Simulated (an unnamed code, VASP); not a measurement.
Bi2Te3: VASP beside the unnamed code

```
CELL_PARAMETERS angstrom
2.19300 1.26613 10.16567
-2.19300 1.26613 10.16567
0.00000 -2.53226 10.16567
ATOMIC_POSITIONS crystal
Bi 0.39955 0.39955 0.39955
Bi 0.60045 0.60045 0.60045
Te 0.00000 0.00000 0.00000
Te 0.21053 0.21053 0.21053
Te 0.78947 0.78947 0.78947
```

Alike in both runs: functional PBEsol; k mesh 6 × 6 × 6; no spin polarisation.

The unnamed code relaxed the structure, and its values are those at the end. VASP's run is a single point on that final structure, the one shown.

```csv
,VASP,unnamed code
version,VASP 6.6.1,unnamed code
potentials or method,"VASP PAW PBE potentials, release 64 (Bi_d, Te), cutoff 500 eV","plane waves, PAW"
occupations,"fermi-dirac, width 0.1 eV",fermi-dirac
valence electrons in the cell,48,78
```

The unnamed code gave:

* rms of the force components (eV/Å): 0.002

Problem. What did VASP give for the same quantities?

Solution. rms of the force components (eV/Å): 0.007.

VASP's potentials were made for PBE, not for PBEsol. VASP's potentials hold 48 valence electrons a cell and the unnamed code's 78, so a difference there can come from the potentials and not from the codes.

Neither program's run includes spin-orbit coupling.
